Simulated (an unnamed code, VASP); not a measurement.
Given: the input of a run of the unnamed code on Ta3Cu.

input.yaml

```yaml
crystal:
  lattice:
    - [-2.006507, 2.006507, 4.20817]
    - [2.006507, -2.006507, 4.20817]
    - [2.006507, 2.006507, -4.20817]
  atoms:
    - { symbol: Ta, position: [0.5, 0.5, 0.0] }
    - { symbol: Ta, position: [0.25, 0.75, 0.5] }
    - { symbol: Ta, position: [0.75, 0.25, 0.5] }
    - { symbol: Cu, position: [0.0, 0.0, 0.0] }
hamiltonian:
  xc: revpbe
  pseudopotentials: { kind: paw }
kpoints:
  mp_grid: { grid: [9, 9, 9] }
scf:
  occupations: { method: fermi_dirac, width: 0.05 }
output:
  forces: true
  stress: true
  eigenvalues: true
relax:
  f_tol: 0.01
  max_steps: 40
  cell: { stress_tol: 0.05 }
```

Potentials or basis: unnamed-code PAW.

The run is started by

```bash
$ dft run input.yaml --threads 2 --pin off --max-ram 5632MiB --backend cpu --events-out ev --progress --plain --runs-dir out
```

**Question.** Set up the same calculation for VASP 6.6.1. Potentials there: VASP PAW PBE potentials, release 64 (Ta_pv, Cu).

**Answer.** As run (the cutoff follows the program's own potentials):

Contents of INCAR:

```
ALGO = Fast
EDIFF = 1E-6
EDIFFG = -0.01
ENCUT = 600
GGA = RE
IBRION = 2
ISIF = 3
ISMEAR = -1
LASPH = True
LCHARG = False
LREAL = False
LWAVE = False
NELM = 80
NSW = 60
PREC = Accurate
SIGMA = 0.05
```

The input KPOINTS:

```
k-points
0
Gamma
  9 9 9
```

Contents of POSCAR:

```
Ta3Cu
1.0
   -2.0065070000      2.0065070000      4.2081700000
    2.0065070000     -2.0065070000      4.2081700000
    2.0065070000      2.0065070000     -4.2081700000
Ta Cu
3 1
Direct
    0.5000000000      0.5000000000      0.0000000000
    0.2500000000      0.7500000000      0.5000000000
    0.7500000000      0.2500000000      0.5000000000
    0.0000000000      0.0000000000      0.0000000000
```

Potentials or basis: VASP PAW PBE potentials, release 64 (Ta_pv, Cu).

Command:

```bash
$ cat potpaw_PBE.64/Ta_pv/POTCAR potpaw_PBE.64/Cu/POTCAR > POTCAR
$ mpirun -np 1 vasp_std > vasp.out
```

Both were run:

|  | VASP | unnamed code | unnamed code less VASP |
| --- | --- | --- | --- |
| gap on the k mesh at the Fermi level, each at its own relaxed structure (eV) | none | none | - |
| relaxed volume (Å³/atom) | 17.25 | 17.23 | -0.019 |
| relaxed length of the cell vector where the two differ most in proportion (Å) | 5.102 | 5.101 | -0.0010 |

VASP's potentials were made for PBE, not for revPBE. A gap of «none» marks a metal or a gap that the smearing closes. VASP's potentials hold 44 valence electrons a cell and the unnamed code's 58, so a difference there can come from the potentials and not from the codes.

Spin-orbit coupling is off throughout. Noted on the unnamed code's run: the plane-wave basis is chosen anew once the cell has moved, so the energies of steps on either side of that aren't comparable.

How long it took:

- unnamed code: 28 s of wall time on 2 threads of an Arm Neoverse V2, started by `dft run input.yaml --threads 2 --pin off --max-ram 5632MiB --backend cpu --events-out ev --progress --plain --runs-dir out`.

Each time is that of a single run on a host shared with other jobs, which can slow it. The unnamed code's time covers its whole relaxation, of 5 steps. The unnamed code was a development build. These times show the scale of the cost.
